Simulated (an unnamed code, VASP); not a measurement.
**Two plane-wave programs on SnO2**

File INCAR:

```
SYSTEM = SnO2
PREC = Accurate ; ENCUT = 600
EDIFF = 1E-7 ; ISMEAR = 0
SIGMA = 0.02 ; LREAL = .FALSE.
LASPH = .TRUE. ; NELM = 100
ALGO = Normal ; ISIF = 3
LWAVE = .FALSE. ; LCHARG = .FALSE.
GGA = PE ; IVDW = 12
IBRION = 2 ; NSW = 100
EDIFFG = -0.005
```

The input KPOINTS:

```
Automatic mesh
0
G
  12 12 12
  0 0 0
```

File POSCAR:

```
SnO2
1.0
    1.6188248130      0.9346289416      4.2923370236
   -1.6188248130      0.9346289416      4.2923370236
    0.0000000000     -1.8692578831      4.2923370236
Sn O
1 2
Direct
    0.5000000000      0.5000000000      0.5000000000
    0.2436146560      0.2436146560      0.2436146560
    0.7563853440      0.7563853440      0.7563853440
```

Input for the unnamed code:

```yaml
crystal:
  lattice:
    - [1.618824813, 0.9346289416, 4.2923370236]
    - [-1.618824813, 0.9346289416, 4.2923370236]
    - [0.0, -1.8692578831, 4.2923370236]
  atoms:
    - { symbol: Sn, position: [0.5, 0.5, 0.5] }
    - { symbol: O, position: [0.243614656, 0.243614656, 0.243614656] }
    - { symbol: O, position: [0.756385344, 0.756385344, 0.756385344] }
basis:
  ecutwfc: 420
kpoints:
  mp_grid: { grid: [12, 12, 12] }
hamiltonian:
  xc: pbe
  dispersion: d3bj
scf:
  occupations: { method: gaussian, width: 0.02 }
output:
  forces: true
  stress: true
  eigenvalues: true
relax:
  adjacent_minimum: "off"
  f_tol: 0.005
  max_steps: 80
  cell: { stress_tol: 0.05 }
```

Alike in both runs: task relaxation of cell and atoms; functional PBE; dispersion D3(BJ); k mesh 12 × 12 × 12; occupations gaussian, width 0.02 eV; no spin polarisation.

```csv
,VASP,unnamed code
version,VASP 6.6.1,unnamed code
potentials or method,"VASP PAW PBE potentials, release 64 (Sn_d, O)","scalar-relativistic, plane waves, PAW"
plane-wave cutoff (eV),600,420
valence electrons in the cell,26,26
```

```csv
,VASP,unnamed code,unnamed code less VASP
"gap on the k mesh at the Fermi level, each at its own relaxed structure (eV)",1.45,1.57,+0.120
relaxed volume (Å³/atom),12.89,12.99,+0.096
relaxed length of the cell vector where the two differ most in proportion (Å),4.636,4.682,+0.0453
```

How long it took:

|  | unnamed code | VASP |
| --- | --- | --- |
| wall time | 3.7 s | not given |
| run on | 4 threads | 1 core |
| processor | Arm Neoverse V2 | Intel Xeon 6975P-C (Granite Rapids) |
| launch command | `dft run input.yaml --threads 4 --pin off --max-ram 8192MiB --backend cpu --events-out ev --progress --plain --runs-dir out` | `mpirun -np 1 vasp_std > vasp.out` |

Each time is that of a single run on a host shared with other jobs, which can slow it. The unnamed code's time covers its whole relaxation, of 2 steps. The unnamed code was a development build.
